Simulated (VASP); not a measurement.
# CsCl (P1) in VASP: density of states with PBE

Aim: the density of states of CsCl with PBE.

Program: VASP 6.6.1. These are calculated values, not measurements. Logs are shortened: lines on timing, memory, paths and dates and some standing lists are left out, and cuts for length are marked.

## 1. The cell of the first run

The typed cell holds 2 atoms: a = 4.959 Å, b = 4.959 Å, c = 4.959 Å, α = 60.00°, β = 60.00°, γ = 60.00°.

## 2. Density of states, PBE

The input, POSCAR:

```
CsCl
1.0
    0.0000000000      3.5065508129      3.5065508129
    3.5065508129      0.0000000000      3.5065508129
    3.5065508129      3.5065508129      0.0000000000
Cs Cl
1 1
Direct
   -0.0195939932      0.0248450006      0.0084386089
    0.4923812510      0.4795995443      0.5028812936
```

The input, INCAR.step1:

```
PREC     = Accurate       # precision mode
ENCUT    = 400            # plane-wave cutoff, eV
EDIFF    = 1E-6           # SCF threshold, eV
ISMEAR   = 0              # smearing method
SIGMA    = 0.058          # smearing width, eV
LREAL    = F              # projectors in reciprocal space
LASPH    = T              # aspherical terms in the spheres
NELM     = 120            # most SCF steps
ALGO     = Normal         # electronic algorithm
ISIF     = 2              # what is computed and relaxed
LWAVE    = F              # write WAVECAR
LCHARG   = T              # write CHGCAR
GGA      = PE             # functional
NBANDS   = 15             # bands
GGA_COMPAT= F            
NEDOS    = 2001           # points of the DOS
LORBIT   = 11             # projections on sites
```

The input, KPOINTS.step1:

```
Automatic mesh
0
Gamma
  2 2 2
```

The input, INCAR.step2:

```
PREC     = Accurate       # precision mode
ENCUT    = 400            # plane-wave cutoff, eV
EDIFF    = 1E-6           # SCF threshold, eV
ISMEAR   = 0              # smearing method
SIGMA    = 0.058          # smearing width, eV
LREAL    = F              # projectors in reciprocal space
LASPH    = T              # aspherical terms in the spheres
NELM     = 120            # most SCF steps
ALGO     = Normal         # electronic algorithm
ISIF     = 2              # what is computed and relaxed
LWAVE    = F              # write WAVECAR
LCHARG   = F              # write CHGCAR
GGA      = PE             # functional
LORBIT   = 10             # projections on sites
NBANDS   = 15             # bands
NEDOS    = 1001           # points of the DOS
ICHARG   = 11             # starting density
GGA_COMPAT= F
```

The input, KPOINTS.step2:

```
Automatic mesh
0
Gamma
  3 3 3
```

Potentials or basis: VASP PAW PBE potentials, release 64 (Cs_sv, Cl).

Launch:

```sh
> cat potpaw_PBE.64/Cs_sv/POTCAR potpaw_PBE.64/Cl/POTCAR > POTCAR
> cp INCAR.step1 INCAR
> cp KPOINTS.step1 KPOINTS
> mpirun -np 1 vasp_std > vasp.out
> cp INCAR.step2 INCAR
> cp KPOINTS.step2 KPOINTS
> mpirun -np 1 vasp_std > vasp.out
```

OUTCAR:

```text
PREC = Accurate
   ENCUT = 400
   EDIFF = 1E-6
   ISMEAR = 0
   LREAL = F
   LASPH = T
   NELM = 120
   ISIF = 2
   GGA = PE
   LORBIT = 10
   ICHARG = 11

 ion  position               nearest neighbor table
   1  0.980  0.025  0.008-
   2  0.492  0.480  0.503-

  LATTYP: Found a face centered cubic cell.
 ALAT       =     7.0131016258

  Lattice vectors:

 A1 = (   0.0000000000,   3.5065508129,   3.5065508129)
 A2 = (   3.5065508129,   0.0000000000,   3.5065508129)
 A3 = (   3.5065508129,   3.5065508129,   0.0000000000)

Analysis of symmetry for initial positions (statically):
=====================================================================
 Subroutine PRICEL returns:
 Original cell was already a primitive cell.

 Routine SETGRP: Setting up the symmetry group for a
 face centered cubic supercell.

 Subroutine GETGRP returns: Found  1 space group operations
 (whereof  1 operations were pure point group operations)
 out of a pool of 48 trial point group operations.

The static configuration has the point symmetry C_1 .

Analysis of symmetry for dynamics (positions and initial velocities):
=====================================================================
 Subroutine PRICEL returns:
 Original cell was already a primitive cell.

 Routine SETGRP: Setting up the symmetry group for a
 face centered cubic supercell.

 Subroutine GETGRP returns: Found  1 space group operations
 (whereof  1 operations were pure point group operations)
 out of a pool of 48 trial point group operations.

The dynamic configuration has the point symmetry C_1 .

 Subroutine INISYM returns: Found  1 space group operations
 (whereof  1 operations are pure point group operations),
 and found     1 'primitive' translations

----------------------------------------------------------------------------------------

                                     Primitive cell

  volume of cell :      86.2324

  direct lattice vectors                    reciprocal lattice vectors
     0.000000000  3.506550813  3.506550813    -0.142590262  0.142590262  0.142590262
     3.506550813  0.000000000  3.506550813     0.142590262 -0.142590262  0.142590262
     3.506550813  3.506550813  0.000000000     0.142590262  0.142590262 -0.142590262

  length of vectors
     4.959011717  4.959011717  4.959011717     0.246973579  0.246973579  0.246973579

  position of ions in fractional coordinates (direct lattice)
     0.980406007  0.024845001  0.008438609
     0.492381251  0.479599544  0.502881294

  ion indices of the primitive-cell ions
   primitive index   ion index
                 1           1
                 2           2

----------------------------------------------------------------------------------------

 KPOINTS: Automatic mesh

Automatic generation of k-mesh.
 Grid dimensions read from file:
 generate k-points for:    3    3    3

 Generating k-lattice:

  Cartesian coordinates                     Fractional coordinates (reciprocal lattice)
    -0.047530087  0.047530087  0.047530087     0.333333333  0.000000000  0.000000000
     0.047530087 -0.047530087  0.047530087     0.000000000  0.333333333  0.000000000
     0.047530087  0.047530087 -0.047530087     0.000000000  0.000000000  0.333333333

  Length of vectors
     0.082324526  0.082324526  0.082324526

  Shift w.r.t. Gamma in fractional coordinates (k-lattice)
     0.000000000  0.000000000  0.000000000

 Subroutine IBZKPT returns following result:
 ===========================================

 Found     14 irreducible k-points:

 Following reciprocal coordinates:
            Coordinates               Weight
  0.000000  0.000000  0.000000      1.000000
  0.333333  0.000000  0.000000      2.000000
  0.000000  0.333333  0.000000      2.000000
  0.000000  0.000000  0.333333      2.000000
  0.333333  0.333333  0.333333      2.000000
  0.333333  0.333333  0.000000      2.000000
  0.000000  0.333333  0.333333      2.000000
  0.333333  0.000000  0.333333      2.000000
 -0.333333  0.333333  0.000000      2.000000
  0.000000 -0.333333  0.333333      2.000000
  0.333333  0.000000 -0.333333      2.000000
  0.333333  0.333333 -0.333333      2.000000
 -0.333333  0.333333 -0.333333      2.000000
  0.333333 -0.333333 -0.333333      2.000000
   k-points           NKPTS =     14   k-points in BZ     NKDIM =     14   number of bands    NBANDS=     15
   number of dos      NEDOS =   1001   number of ions     NIONS =      2
   total plane-waves  NPLWV =  32768
   dimension x,y,z NGX =    32 NGY =   32 NGZ =   32
   dimension x,y,z NGXF=    64 NGYF=   64 NGZF=   64
   ions per type =               1   1
   NGX,Y,Z   is equivalent  to a cutoff of  10.73, 10.73, 10.73 a.u.
   NGXF,Y,Z  is equivalent  to a cutoff of  21.46, 21.46, 21.46 a.u.
 SYSTEM =  unknown system
   PREC   = accura    normal or accurate (medium, high low for compatibility)
   ISTART =      0    job   : 0-new  1-cont  2-samecut
   ICHARG =     11    charge: 1-file 2-atom 10-const
   ISPIN  =      1    spin polarized calculation?
   LNONCOLLINEAR =      F non collinear calculations
   LSORBIT =      F    spin-orbit coupling
   LASPH  =      T    aspherical Exc in radial PAW
   ENCUT  =  400.0 eV  29.40 Ry    5.42 a.u.   8.09  8.09  8.09*2*pi/ulx,y,z
   NELM   =    120;   NELMIN=  2; NELMDL=  0     # of ELM steps
   EDIFF  = 0.1E-05   stopping-criterion for ELM
   LREAL  =      F    real-space projection
   EDIFFG = 0.1E-04   stopping-criterion for IOM
   NSW    =      0    number of steps for IOM
   IBRION =     -1    ionic relax: 0-MD 1-quasi-New 2-CG
   NFREE  =      0    steps in history (QN), initial steepest desc. (CG)
   ISIF   =      2    stress and relaxation
   ISYM   =      2    0-nonsym 1-usesym 2-fastsym
   POTIM  = 0.5000    time-step for ionic-motion
   TEBEG  =    0.0;   TEEND  =   0.0 temperature during run
   PSTRESS=    0.0 pullay stress
   NELECT =      16.0000    total number of electrons
   NUPDOWN=      -1.0000    fix difference up-down
   EMIN   =  10.00;   EMAX   =-10.00  energy-range for DOS
   EFERMI =   0.00;   METHOD = LEGACY
   ISMEAR =     0;   SIGMA  =   0.06  broadening in eV -4-tet -1-fermi 0-gaus
   EFERMI_NEDOS =   21; number of points for ismear=-14 and -15
   IALGO  =     38    algorithm
   IMIX   =      4    mixing-type and parameters
     AMIX     =   0.40;   BMIX     =  1.00
     AMIX_MAG =   1.60;   BMIX_MAG =  1.00
  volume/ion in A,a.u.               =      43.12       290.96
  Fermi-wavevector in a.u.,A,eV,Ry     =   0.933737  1.764508 11.862447  0.871865
  Thomas-Fermi vector in A             =   2.060470
   LORBIT       =     10    0 simple, 1 ext, 2 COOP (PROOUT), +10 PAW based schemes
   GGA     = PE    functional components
   LHFCALC =     F    Hartree Fock is set to
   AEXX    =    0.0000 exact exchange contribution
   IVDW    =     0    specifies the selected vdW correction
   LEPSILON=     F    determine dielectric tensor
   LRPA    =     F    only Hartree local field effects (RPA)
 non-spin polarized calculation
 Gauss-broadening in eV      SIGMA  =   0.06
  energy-cutoff  :      400.00
  volume of cell :       86.23
 maximum number of plane-waves:      1580

 number of electron      15.9999998 magnetization

 Free energy of the ion-electron system (eV)
  ---------------------------------------------------
  ext. energy  EPLUGINS =         0.00000000
  ---------------------------------------------------
  free energy    TOTEN  =        -6.61168416 eV

  energy without entropy =       -6.61168416  energy(sigma->0) =       -6.61168416

 E-fermi :  -1.3180     XC(G=0):  -7.1912

 val. band max:       -1.5734704707   @ k =   0.3333   0.3333   0.0000
 cond. band min:       3.3277938326   @ k =   0.0000   0.0000   0.0000
 fundamental gap:      4.9012643033
 Fermi energy:        -1.3179822703

 k-point     1 :       0.0000    0.0000    0.0000
  band No.  band energies     occupation
      1     -20.5280      2.00000
      2     -13.4487      2.00000
      3      -7.2547      2.00000
      4      -7.2462      2.00000
      5      -7.2446      2.00000
      6      -1.5993      2.00000
      7      -1.5962      2.00000
      8      -1.5875      2.00000
      9       3.3278      0.00000
     10       5.4489      0.00000
     11       5.4890      0.00000
     12       5.5115      0.00000
     13       6.3863      0.00000
     14       6.4280      0.00000
     15       9.1956      0.00000

 k-point     2 :       0.3333    0.0000    0.0000
  band No.  band energies     occupation
      1     -20.5027      2.00000
      2     -13.4959      2.00000
      3      -7.3313      2.00000
      4      -7.2634      2.00000
      5      -7.2592      2.00000
      6      -2.0710      2.00000
      7      -1.8397      2.00000
      8      -1.8244      2.00000
      9       5.0254      0.00000
     10       5.4988      0.00000
     11       6.4885      0.00000
     12       6.5151      0.00000
     13       7.7991      0.00000
     14       7.8636      0.00000
     15      10.3465      0.00000
[... 185 lines left out ...]
      3      -7.5392      2.00000
      4      -7.3689      2.00000
      5      -7.3287      2.00000
      6      -1.9599      2.00000
      7      -1.8114      2.00000
      8      -1.6084      2.00000
      9       5.1120      0.00000
     10       5.9651      0.00000
     11       6.6355      0.00000
     12       7.5213      0.00000
     13       7.8913      0.00000
     14       8.3484      0.00000
     15      10.0256      0.00000

 k-point    14 :       0.3333   -0.3333   -0.3333
  band No.  band energies     occupation
      1     -20.4876      2.00000
      2     -13.4855      2.00000
      3      -7.5488      2.00000
      4      -7.3673      2.00000
      5      -7.3212      2.00000
      6      -1.9478      2.00000
      7      -1.8092      2.00000
      8      -1.5881      2.00000
      9       5.0573      0.00000
     10       5.8218      0.00000
     11       6.7494      0.00000
     12       7.4976      0.00000
     13       7.8960      0.00000
     14       8.3464      0.00000
     15      10.0949      0.00000

------------------------ aborting loop because EDIFF is reached ----------------------------------------

  FORCE on cell =-STRESS in cart. coord.  units (eV):
  Direction    XX          YY          ZZ          XY          YZ          ZX
  --------------------------------------------------------------------------------------
  -------------------------------------------------------------------------------------
  Total        0.2994895      0.0514437      0.1537543      0.0073454      0.0046354     -0.0386703
  in kB        5.5644436      0.9558115      2.8567177      0.1364758      0.0861250     -0.7184846
  external PRESSURE =       3.1256576 kB  Pullay stress =       0.0000000 kB

 VOLUME and BASIS-vectors are now :
 -----------------------------------------------------------------------------
  energy-cutoff  :      400.00
  volume of cell :       86.23
      direct lattice vectors                 reciprocal lattice vectors
     0.000000000  3.506550813  3.506550813    -0.142590262  0.142590262  0.142590262
     3.506550813  0.000000000  3.506550813     0.142590262 -0.142590262  0.142590262
     3.506550813  3.506550813  0.000000000     0.142590262  0.142590262 -0.142590262

 POSITION                                       TOTAL-FORCE (eV/Angst)
 -----------------------------------------------------------------------------------
      0.11671      3.46743      3.52496        -0.175115      0.019364     -0.105954
      3.44512      3.48994      3.40830         0.175115     -0.019364      0.105954
 -----------------------------------------------------------------------------------
    total drift:                                0.000394     -0.000271      0.000691

  FREE ENERGIE OF THE ION-ELECTRON SYSTEM (eV)
  ---------------------------------------------------
  free  energy   TOTEN  =        -6.6116841601 eV

  energy  without entropy=       -6.6116841600  energy(sigma->0) =       -6.61168416

 total charge

# of ion       s       p       d       tot
------------------------------------------
    1        1.843   4.714   0.028   6.586
    2        1.590   3.547   0.000   5.137
--------------------------------------------------
tot          3.433   8.261   0.028  11.723
```

Run time: 7 s. Hardware: 1 thread of Intel Xeon 6975P-C (Granite Rapids), shared host; peak memory 0.16 GiB.

Results:

```
Valence electrons inside the program's atomic spheres : Cs 6.59; Cl 5.14
```

Caveat: the k points lie up to 0.78 Å⁻¹ apart; spin-orbit coupling is left out, which moves the levels of the heavy elements.
